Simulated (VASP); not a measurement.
# MoN2 (R3m) in VASP: notebook

The runs below take MoN2 through relaxation of cell and atoms, vibrations by finite differences, with LDA.

All numbers are computed with VASP 6.6.1; they aren't measurements. Logs are shortened: lines on timing, memory, paths and dates and some standing lists are left out, and cuts for length are marked.

**1. The cell of the first run**

The structure is trigonal, space group R3m (No. 160). The conventional cell has a = 2.854 Å, b = 2.854 Å, c = 15.938 Å, α = 90.00°, β = 90.00°, γ = 120.00°. Mo (site symmetry 3m) has 6 N at 1.98 to 2.04 Å within 2.6 Å. Within 2.7 Å of N (site symmetry 3m) lie 3 Mo at 2.04 Å and 1 N at 2.30 Å. N (site symmetry 3m) has 3 Mo at 1.98 Å and 1 N at 2.30 Å within 2.6 Å.

**2. Relaxation of cell and atoms, LDA**

File INCAR:

```
SYSTEM = MoN2
ALGO = Normal ; EDIFF = 1E-7
EDIFFG = -0.002 ; ENCUT = 520
GGA = CA ; IBRION = 2
ISIF = 3 ; ISMEAR = 0
KPAR = 4 ; LASPH = .True.
LCHARG = .False. ; LREAL = .False.
LWAVE = .False. ; NELM = 80
NSW = 80 ; PREC = Accurate
SIGMA = 0.02
```

File KPOINTS:

```
k-points
0
Gamma
  12 12 12
  0 0 0
```

File POSCAR:

```
MoN2
1.0
    1.4270000000      0.8238788300      5.3126666700
   -1.4270000000      0.8238788300      5.3126666700
    0.0000000000     -1.6477576700      5.3126666700
Mo N
1 2
Direct
    1.0000000000      0.0000000000      0.0000000000
    0.2580000000      0.2580000000      0.2580000000
    0.4020000000      0.4020000000      0.4020000000
```

Potentials or basis: VASP PAW LDA potentials, release 64 (Mo_sv, N).

Launch:

```
cat potpaw_LDA.64/Mo_sv/POTCAR potpaw_LDA.64/N/POTCAR > POTCAR
mpirun -np 4 vasp_std > vasp.out
```

OUTCAR:

```text
SYSTEM = MoN2
   EDIFF = 1E-7
   EDIFFG = -0.002
   ENCUT = 520
   GGA = CA
   IBRION = 2
   ISIF = 3
   ISMEAR = 0
   LASPH = .True.
   LREAL = .False.
   NELM = 80
   NSW = 80
   PREC = Accurate

 ion  position               nearest neighbor table
   1  0.000  0.000  0.000-   3 1.98   3 1.98   3 1.98   2 2.04   2 2.04   2 2.04
   2  0.258  0.258  0.258-   1 2.04   1 2.04   1 2.04
   3  0.402  0.402  0.402-   1 1.98   1 1.98   1 1.98

  LATTYP: Found a trigonal (rhomboedric) cell.
 ALAT       =     5.5623315681
 COS(alpha) =     0.8683671773

  Lattice vectors:

 A1 = (   1.4270000000,   0.8238788300,   5.3126666700)
 A2 = (  -1.4270000000,   0.8238788300,   5.3126666700)
 A3 = (   0.0000000000,  -1.6477576700,   5.3126666700)

Analysis of symmetry for initial positions (statically):
=====================================================================
 Subroutine PRICEL returns:
 Original cell was already a primitive cell.

 Routine SETGRP: Setting up the symmetry group for a
 trigonal (rhombohedral) supercell.

 Subroutine GETGRP returns: Found  6 space group operations
 (whereof  6 operations were pure point group operations)
 out of a pool of 12 trial point group operations.

The static configuration has the point symmetry C_3v.

Analysis of symmetry for dynamics (positions and initial velocities):
=====================================================================
 Subroutine PRICEL returns:
 Original cell was already a primitive cell.

 Routine SETGRP: Setting up the symmetry group for a
 trigonal (rhombohedral) supercell.

 Subroutine GETGRP returns: Found  6 space group operations
 (whereof  6 operations were pure point group operations)
 out of a pool of 12 trial point group operations.

The dynamic configuration has the point symmetry C_3v.

 Subroutine INISYM returns: Found  6 space group operations
 (whereof  6 operations are pure point group operations),
 and found     1 'primitive' translations

----------------------------------------------------------------------------------------

                                     Primitive cell

  volume of cell :      37.4758

  direct lattice vectors                    reciprocal lattice vectors
     1.427000000  0.823878830  5.312666670     0.350385424  0.202295119  0.062743130
    -1.427000000  0.823878830  5.312666670    -0.350385424  0.202295119  0.062743130
     0.000000000 -1.647757670  5.312666670     0.000000000 -0.404590238  0.062743129

  length of vectors
     5.562331568  5.562331568  5.562331569     0.409426380  0.409426380  0.409426380

  position of ions in fractional coordinates (direct lattice)
     0.000000000  0.000000000  0.000000000
     0.258000000  0.258000000  0.258000000
     0.402000000  0.402000000  0.402000000

  ion indices of the primitive-cell ions
   primitive index   ion index
                 1           1
                 2           2
                 3           3

----------------------------------------------------------------------------------------

 KPOINTS: k-points

Automatic generation of k-mesh.
 Grid dimensions read from file:
 generate k-points for:   12   12   12

 Generating k-lattice:

  Cartesian coordinates                     Fractional coordinates (reciprocal lattice)
     0.029198785  0.016857927  0.005228594     0.083333333 -0.000000000 -0.000000000
    -0.029198785  0.016857927  0.005228594    -0.000000000  0.083333333 -0.000000000
     0.000000000 -0.033715853  0.005228594     0.000000000  0.000000000  0.083333333

  Length of vectors
     0.034118865  0.034118865  0.034118865

  Shift w.r.t. Gamma in fractional coordinates (k-lattice)
     0.000000000  0.000000000  0.000000000

 Subroutine IBZKPT returns following result:
 ===========================================

 Found    189 irreducible k-points:

 Following reciprocal coordinates:
            Coordinates               Weight
  0.000000  0.000000  0.000000      1.000000
  0.083333 -0.000000  0.000000      6.000000
  0.166667 -0.000000  0.000000      6.000000
  0.250000  0.000000  0.000000      6.000000
  0.333333 -0.000000  0.000000      6.000000
  0.416667 -0.000000  0.000000      6.000000
[... 16 lines left out ...]
  0.500000  0.166667  0.000000     12.000000
 -0.416667  0.166667 -0.000000     12.000000
 [... further k-points ...]
   k-points           NKPTS =    189   k-points in BZ     NKDIM =    189   number of bands    NBANDS=     16
   number of dos      NEDOS =    301   number of ions     NIONS =      3
   total plane-waves  NPLWV =  74088
   dimension x,y,z NGX =    42 NGY =   42 NGZ =   42
   dimension x,y,z NGXF=    84 NGYF=   84 NGZF=   84
   ions per type =               1   2
   NGX,Y,Z   is equivalent  to a cutoff of  12.55, 12.55, 12.55 a.u.
   NGXF,Y,Z  is equivalent  to a cutoff of  25.11, 25.11, 25.11 a.u.
 SYSTEM =  MoN2
   PREC   = accura    normal or accurate (medium, high low for compatibility)
   ISTART =      0    job   : 0-new  1-cont  2-samecut
   ICHARG =      2    charge: 1-file 2-atom 10-const
   ISPIN  =      1    spin polarized calculation?
   LNONCOLLINEAR =      F non collinear calculations
   LSORBIT =      F    spin-orbit coupling
   LASPH  =      T    aspherical Exc in radial PAW
   ENCUT  =  520.0 eV  38.22 Ry    6.18 a.u.  10.34 10.34 10.34*2*pi/ulx,y,z
   NELM   =     80;   NELMIN=  2; NELMDL= -5     # of ELM steps
   EDIFF  = 0.1E-06   stopping-criterion for ELM
   LREAL  =      F    real-space projection
   EDIFFG = -.2E-02   stopping-criterion for IOM
   NSW    =     80    number of steps for IOM
   IBRION =      2    ionic relax: 0-MD 1-quasi-New 2-CG
   NFREE  =      1    steps in history (QN), initial steepest desc. (CG)
   ISIF   =      3    stress and relaxation
   ISYM   =      2    0-nonsym 1-usesym 2-fastsym
   POTIM  = 0.5000    time-step for ionic-motion
   TEBEG  =    0.0;   TEEND  =   0.0 temperature during run
   PSTRESS=    0.0 pullay stress
   NELECT =      24.0000    total number of electrons
   NUPDOWN=      -1.0000    fix difference up-down
   EMIN   =  10.00;   EMAX   =-10.00  energy-range for DOS
   EFERMI =   0.00;   METHOD = LEGACY
   ISMEAR =     0;   SIGMA  =   0.02  broadening in eV -4-tet -1-fermi 0-gaus
   EFERMI_NEDOS =   21; number of points for ismear=-14 and -15
   IALGO  =     38    algorithm
   IMIX   =      4    mixing-type and parameters
     AMIX     =   0.40;   BMIX     =  1.00
     AMIX_MAG =   1.60;   BMIX_MAG =  1.00
  volume/ion in A,a.u.               =      12.49        84.30
  Fermi-wavevector in a.u.,A,eV,Ry     =   1.411112  2.666615 27.092431  1.991238
  Thomas-Fermi vector in A             =   2.532997
   LORBIT       =      0    0 simple, 1 ext, 2 COOP (PROOUT), +10 PAW based schemes
   GGA     = CA    functional components
   LHFCALC =     F    Hartree Fock is set to
   AEXX    =    0.0000 exact exchange contribution
   IVDW    =     0    specifies the selected vdW correction
   LEPSILON=     F    determine dielectric tensor
   LRPA    =     F    only Hartree local field effects (RPA)
 conjugate gradient relaxation of ions
 non-spin polarized calculation
 Gauss-broadening in eV      SIGMA  =   0.02
  energy-cutoff  :      520.00
  volume of cell :       37.48
 maximum number of plane-waves:      1023
 NGX is ok and might be reduce to    42
   NGX = 21   NGY = 21   NGZ = 21

--------------------------------------- Ionic step        1  -------------------------------------------

 number of electron      24.0000001 magnetization

 Free energy of the ion-electron system (eV)
  ---------------------------------------------------
  ext. energy  EPLUGINS =         0.00000000
  ---------------------------------------------------
  free energy    TOTEN  =       -28.92945533 eV

  energy without entropy =      -28.92828505  energy(sigma->0) =      -28.92887019

------------------------ aborting loop because EDIFF is reached ----------------------------------------

  FORCE on cell =-STRESS in cart. coord.  units (eV):
  Direction    XX          YY          ZZ          XY          YZ          ZX
  --------------------------------------------------------------------------------------
  -------------------------------------------------------------------------------------
  Total        3.2351684      3.2351684     -1.6947041      0.0000000      0.0000000      0.0000000
  in kB      138.3108796    138.3108793    -72.4524902      0.0000000      0.0000000      0.0000000
  external PRESSURE =      68.0564229 kB  Pullay stress =       0.0000000 kB
[... 92 lines left out ...]
  FREE ENERGIE OF THE ION-ELECTRON SYSTEM (eV)
  ---------------------------------------------------
  free  energy   TOTEN  =       -29.0560696818 eV

  energy  without entropy=      -29.0551391277  energy(sigma->0) =      -29.05560440

[... ionic steps 4 to 50 ...]

--------------------------------------- Ionic step       51  -------------------------------------------

 number of electron      24.0000000 magnetization

------------------------ aborting loop because EDIFF is reached ----------------------------------------

  FORCE on cell =-STRESS in cart. coord.  units (eV):
  Direction    XX          YY          ZZ          XY          YZ          ZX
  --------------------------------------------------------------------------------------
  -------------------------------------------------------------------------------------
  Total       -0.0020782     -0.0020782     -0.0045217      0.0000000      0.0000000     -0.0000000
  in kB       -0.1093577     -0.1093577     -0.2379329      0.0000000      0.0000000     -0.0000000
  external PRESSURE =      -0.1522161 kB  Pullay stress =       0.0000000 kB
[... 59 lines left out ...]
  energy  without entropy=      -29.4073096954  energy(sigma->0) =      -29.40744453

--------------------------------------- Ionic step       53  -------------------------------------------

 number of electron      24.0000000 magnetization

 Free energy of the ion-electron system (eV)
  ---------------------------------------------------
  ext. energy  EPLUGINS =         0.00000000
  ---------------------------------------------------
  free energy    TOTEN  =       -29.40757970 eV

  energy without entropy =      -29.40731106  energy(sigma->0) =      -29.40744538

 E-fermi :   9.2378     XC(G=0): -12.9106

 val. band max:        9.2365631145   @ k =  -0.3333   0.3333   0.1667
 cond. band min:       9.2452794584   @ k =  -0.4167   0.1667  -0.0000
 fundamental gap:      0.0087163438
 Fermi energy:         9.2378434473

 k-point     1 :       0.0000    0.0000    0.0000
  band No.  band energies     occupation
      1     -52.5783      2.00000
      2     -26.8132      2.00000
      3     -26.7059      2.00000
      4     -26.7059      2.00000
      5      -8.3788      2.00000
      6      -2.6980      2.00000
[... 8 lines left out ...]
     15      11.8630      0.00000
     16      14.0727      0.00000
[... 420 lines left out ...]
  band No.  band energies     occupation
      1     -52.4979      2.00000
      2     -27.3658      2.00000
      3     -26.9641      2.00000
      4     -26.6982      2.00000
      5      -6.4394      2.00000
      6      -4.2413      2.00000
[... 8 lines left out ...]
     15      12.4616      0.00000
     16      13.7302      0.00000

 [... further k-points ...]

------------------------ aborting loop because EDIFF is reached ----------------------------------------

  FORCE on cell =-STRESS in cart. coord.  units (eV):
  Direction    XX          YY          ZZ          XY          YZ          ZX
  --------------------------------------------------------------------------------------
  -------------------------------------------------------------------------------------
  Total        0.0025702      0.0025702      0.0040076      0.0000000     -0.0000000      0.0000000
  in kB        0.1352556      0.1352556      0.2109008      0.0000000     -0.0000000      0.0000000
  external PRESSURE =       0.1604707 kB  Pullay stress =       0.0000000 kB
[... 18 lines left out ...]
  FREE ENERGIE OF THE ION-ELECTRON SYSTEM (eV)
  ---------------------------------------------------
  free  energy   TOTEN  =       -29.4075797042 eV

  energy  without entropy=      -29.4073110634  energy(sigma->0) =      -29.40744538

 reached required accuracy - stopping structural energy minimisation
```

Wall time 46 min (4 MPI ranks of Intel Xeon Platinum 8488C (Sapphire Rapids), shared host); peak memory 0.36 GiB.

What came out:

```yaml
Free_energy: -29.4076 eV
Relaxed_volume: 10.15 Å³/atom
Relaxed_cell: a = 4.158 Å, b = 4.158 Å, c = 4.158 Å, α = 43.12°, β = 43.12°, γ = 43.12°
Space_group_after_relaxing_to_0.1_Å: R3m (No. 160)
Energy_gained_by_relaxing: 159.4 meV/atom
Ionic_steps: 53
Pressure_after_relaxing: 0.0 GPa
Band_gap_on_the_k_mesh: zero (bands 12 and 13 overlap by 2.84 eV)
```

Step by step:
```
step  energy change (eV)  largest force (eV/Å)  pressure (GPa)  volume (Å³)
   1              0.0000                0.8372            6.81        37.48
   3             -0.1266                0.6896           -6.03        39.26
   5             -0.1738                0.4058            0.35        38.36
   7             -0.1981                0.2827           -4.89        37.90
   9             -0.2170                0.4529           -4.07        37.17
  11             -0.2315                1.3560            2.37        33.90
  13             -0.2667                0.9890           -0.50        34.44
  15             -0.3171                0.6063           -0.71        32.71
  17             -0.3181                0.7316           -0.89        32.36
  19             -0.3527                0.1865            1.73        32.29
  21             -0.3591                0.1703            2.05        32.30
  23             -0.3821                0.4265           -2.90        33.07
  25             -0.3867                0.2825           -2.33        32.97
  27             -0.3961                0.4124           -1.13        32.68
  29             -0.4122                0.5666           -0.92        32.32
  31             -0.4382                0.3034           -3.38        30.95
  33             -0.4638                0.4145           -0.24        30.95
  35             -0.4755                0.1403            0.64        30.32
  37             -0.4770                0.0100            0.17        30.32
  39             -0.4778                0.0486           -0.05        30.38
  41             -0.4780                0.0169            0.50        30.38
  43             -0.4781                0.0084            0.10        30.42
  45             -0.4781                0.0190           -0.03        30.46
  47             -0.4781                0.0045           -0.05        30.45
  49             -0.4781                0.0035           -0.04        30.45
  51             -0.4781                0.0038           -0.02        30.45
  53             -0.4781                0.0008            0.02        30.45
```

Final structure:
```xyz
3
Lattice="1.5278 0.8821 3.7652 -1.5278 0.8821 3.7652 0.0000 -1.7642 3.7652" Properties=species:S:1:pos:R:3 pbc="T T T"
Mo    0.0000    0.0000    0.0895
N     0.0000    0.0000    2.6686
N     0.0000    0.0000    4.6970
```

Caveat: the volume moved by over 15 % at a fixed basis, so the end points are rough.

(Part 1 of 2 ends here.)
